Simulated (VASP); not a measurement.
A run of VASP 6.6.1 is set up as follows.

The input INCAR:

```
SYSTEM = Au
PREC = Accurate
ENCUT = 520
EDIFF = 1E-7
ISMEAR = -1
SIGMA = 0.1
LREAL = Auto
LASPH = .True.
NELM = 100
ALGO = Normal
ISIF = 2
LWAVE = .False.
LCHARG = .False.
IBRION = 2
NSW = 45
EDIFFG = -0.08
LUSENCCL = .False.
```

Contents of KPOINTS:

```
regular mesh
0
Gamma
  2 3 1
  0 0 0
```

Contents of POSCAR:

```
Au
1.0
    8.1600000000      0.0000000000      0.0000000000
    0.0000000000      5.7699910000      0.0000000000
    0.0000000000      0.0000000000     15.3274940000
Au
16
Selective dynamics
Direct
    0.2500000000      0.2500000000      0.0652422000  F F F
    0.7500000000      0.2500000000      0.0652422000  F F F
    0.2500000000      0.7500000000      0.0652422000  F F F
    0.7500000000      0.7500000000      0.0652422000  F F F
    0.0000000000      0.0000000000      0.1593540000  T T T
    0.5000000000      0.0000000000      0.1593540000  T T T
    0.0000000000      0.5000000000      0.1593540000  T T T
    0.5000000000      0.5000000000      0.1593540000  T T T
    0.2500000000      0.2500000000      0.2534658000  T T T
    0.7500000000      0.2500000000      0.2534658000  T T T
    0.2500000000      0.7500000000      0.2534658000  T T T
    0.7500000000      0.7500000000      0.2534658000  T T T
    0.0000000000      0.0000000000      0.3475776000  T T T
    0.5000000000      0.0000000000      0.3475776000  T T T
    0.0000000000      0.5000000000      0.3475776000  T T T
    0.5000000000      0.5000000000      0.3475776000  T T T
```

Potentials or basis: VASP PAW LDA potentials, release 64 (Au).

Launch:

```sh
$ cat potpaw_LDA.64/Au/POTCAR > POTCAR
$ mpirun -np 1 vasp_std > vasp.out
```

**Question.** Predict the band gap on the k mesh.

**Answer.** Zero (bands 88 and 89 overlap by 0.15 eV).

**Question.** What does it give for the energy gained by relaxing?

**Answer.** 58.3 meV/atom.

Step by step:
| step | energy change (eV) | largest force on free atoms (eV/Å) | pressure (GPa) |
| --- | --- | --- | --- |
| 1 | 0.0000 | 0.7063 | -4.44 |
| 2 | -0.2493 | 0.5859 | -4.40 |
| 3 | -0.6236 | 0.2744 | -3.71 |
| 4 | -0.6379 | 0.3086 | -3.47 |
| 5 | -0.6908 | 0.2908 | -3.29 |
| 6 | -0.8221 | 0.2189 | -2.72 |
| 7 | -0.9327 | 0.0289 | -1.41 |

Caveat: the k points lie up to 0.38 Å⁻¹ apart; there is no dipole correction, which matters where the two faces differ; spin-orbit coupling is left out, which moves the levels of the heavy elements.

Run time: the LDA relaxation behind this (16 atoms in its input) took 2.9 min of wall time on one NVIDIA H100 GPU, with one MPI rank of Intel Xeon 8481C. The host was shared, so the time is rough.
